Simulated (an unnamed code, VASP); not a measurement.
**CaF2: VASP beside the unnamed code**

Contents of INCAR:

```
PREC = Accurate
ENCUT = 600
EDIFF = 1E-6
ISMEAR = 0
SIGMA = 0.05
LREAL = False
LASPH = True
NELM = 120
ALGO = Normal
ISIF = 2
LWAVE = False
LCHARG = False
GGA = CA
NBANDS = 33
GGA_COMPAT = False
```

The input KPOINTS:

```
Automatic mesh
0
Gamma
  8 6 4
```

The input POSCAR:

```
CaF2
1.0
    3.3909897755      0.0000000000      0.0000000000
    0.0000000000      4.0454036265      0.0000000000
    0.0000000000      0.0000000000      5.7751487383
Ca F
2 4
Direct
    0.0000000000      0.1441556537      0.7022026227
    0.0000000000      0.8558443463      0.2022026227
    0.4570964050      0.0711908265      0.9988729707
    0.0000000000      0.6329898255      0.8510091619
    0.0000000000      0.3670101745      0.3510091619
    0.5000000000      0.9085965049      0.4797882154
```

Input for the unnamed code:

```yaml
crystal:
  lattice:
    - [3.3909897755, 0.0, 0.0]
    - [0.0, 4.0454036265, 0.0]
    - [0.0, 0.0, 5.7751487383]
  atoms:
    - { symbol: Ca, position: [0.0, 0.1441556537, 0.7022026227] }
    - { symbol: Ca, position: [0.0, 0.8558443463, 0.2022026227] }
    - { symbol: F, position: [0.457096405, 0.0711908265, 0.9988729707] }
    - { symbol: F, position: [0.0, 0.6329898255, 0.8510091619] }
    - { symbol: F, position: [0.0, 0.3670101745, 0.3510091619] }
    - { symbol: F, position: [0.5, 0.9085965049, 0.4797882154] }
basis:
  ecutwfc: 420
kpoints:
  mp_grid: { grid: [8, 6, 4] }
hamiltonian:
  xc: lda
scf:
  occupations: { method: gaussian, width: 0.05 }
output:
  forces: true
  stress: true
  eigenvalues: true
```

Alike in both runs: task single point; functional LDA; k mesh 8 × 6 × 4; occupations gaussian, width 0.05 eV; no spin polarisation.

```csv
,VASP,unnamed code
version,VASP 6.6.1,unnamed code
potentials or method,"VASP PAW LDA potentials, release 64 (Ca_sv, F)","scalar-relativistic, plane waves, PAW"
plane-wave cutoff (eV),600,420
valence electrons in the cell,48,48
```

The unnamed code gave:

| Property | Result |
| --- | --- |
| gap on the k mesh at the Fermi level (eV) | 6.24 |
| least direct gap on the mesh (eV) | 6.61 |
| pressure (GPa) | 1.1 |
| traceless stress, the component that is largest in VASP (GPa) | 1.31 |
| rms of the force components (eV/Å) | 0.358 |

**Question.** What did VASP give for the same quantities?

**Answer.** gap on the k mesh at the Fermi level (eV): 6.22; least direct gap on the mesh (eV): 6.59; pressure (GPa): 1.6; traceless stress, the component that is largest in VASP (GPa): 1.36; rms of the force components (eV/Å): 0.376.

LDA's correlation is that of Perdew and Zunger in VASP and of Perdew and Wang (1992) in the unnamed code. Atom by atom the forces differ by 0.020 eV/Å (rms over components).

Run times:

|  | VASP | unnamed code |
| --- | --- | --- |
| wall time | not given | 34 s |
| run on | 1 core | 1 thread |
| processor | virtual AMD Turin | Intel Xeon at 2.5 GHz (Skylake/Cascade Lake) |
| launch command | `mpirun -np 1 vasp_std > vasp.out` | `dft run input.yaml --threads 1 --pin off --max-ram 2560MiB --backend cpu --events-out ev --progress --plain --runs-dir out` |

Each run was timed once on a shared host, so it is rough. A run may also have computed things that aren't shown. The unnamed code was a development build. These times show the scale of the cost.
